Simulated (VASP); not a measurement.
Input of a VASP 6.6.1 run:

The input INCAR:

```
PREC = Accurate
ENCUT = 750
EDIFF = 1E-6
ISMEAR = 0
SIGMA = 0.01
LREAL = F
LASPH = T
NELM = 120
ALGO = Normal
ISIF = 2
LWAVE = F
LCHARG = F
NBANDS = 43
GGA_COMPAT = F
```

The input KPOINTS:

```
regular mesh
0
Gamma
  6 6 6
```

POSCAR

```
LiTaO3
1.0
    2.5694762746      1.4834878171      4.5882932872
   -2.5694762746      1.4834878171      4.5882932872
    0.0000000000     -2.9669756393      4.5882932856
Li Ta O
2 2 6
Direct
    0.7327716577      0.7327716577      0.7327716577
    0.2327716577      0.2327716577      0.2327716577
    1.0010130653      1.0010130653      1.0010130653
    0.5010130653      0.5010130653      0.5010130653
    0.2641377909      0.6324945889      0.8784828972
    0.6324945889      0.8784828972      0.2641377909
    0.8784828972      0.2641377909      0.6324945889
    0.3784828972      0.1324945889      0.7641377909
    0.7641377909      0.3784828972      0.1324945889
    0.1324945889      0.7641377909      0.3784828972
```

Potentials or basis: VASP PAW LDA potentials, release 64 (Li_sv, Ta_pv, O).

Command:

```sh
$ cat potpaw_LDA.64/Li_sv/POTCAR potpaw_LDA.64/Ta_pv/POTCAR potpaw_LDA.64/O/POTCAR > POTCAR
$ mpirun -np 1 vasp_std > vasp.out
```

Task: What does it give for the largest force?

Result: 0.142 eV/Å.

Task: Predict the band gap on the k mesh.

Result: 3.38 eV (least direct gap 3.46 eV).

Forces in eV/Å, atoms in the order of the input:
```
Li   0.000  0.000 -0.142
Li   0.000  0.000 -0.142
Ta   0.000  0.000 -0.063
Ta   0.000  0.000 -0.063
O   -0.010  0.004  0.068
O    0.009  0.007  0.068
O    0.001 -0.011  0.068
O   -0.009  0.007  0.068
O   -0.001 -0.011  0.068
O    0.010  0.004  0.068
```

Caveat: the cell differs from its parent crystal (atoms moved along the polar distortion); the cell stands under tension; spin-orbit coupling is left out, which moves the levels of the heavy elements. A k mesh can miss the band edges.

Cost: the LDA single point behind this (10 atoms in its input) took 8.2 min on one MPI rank of AMD EPYC 9755. The host was shared with other jobs.
